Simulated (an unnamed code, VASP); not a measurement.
One calculation of K, two programs

```
K
1.0
     4.04734    0.00000    0.00000
     0.00000    4.04734    0.00000
     0.00000    0.00000    4.04734
K
1
Cartesian
  0.0000 0.0000 0.0000
```

Alike in both runs: task single point; functional LDA; k mesh 13 × 13 × 13; occupations fermi-dirac, width 0.1 eV; no spin polarisation.

```csv
,VASP,unnamed code
version,VASP 6.6.1,unnamed code
potentials or method,"VASP PAW LDA potentials, release 64 (K_sv), cutoff 520 eV","plane waves (420 eV) with PAW, scalar-relativistic"
valence electrons in the cell,9,9
```

The unnamed code gave:

| Property | Result |
| --- | --- |
| pressure (GPa) | 0.2 |

**Question.** What did VASP give for the same quantities?

**Answer.** Pressure (GPa): 0.1.

LDA's correlation is that of Perdew and Zunger in VASP and of Perdew and Wang (1992) in the unnamed code.
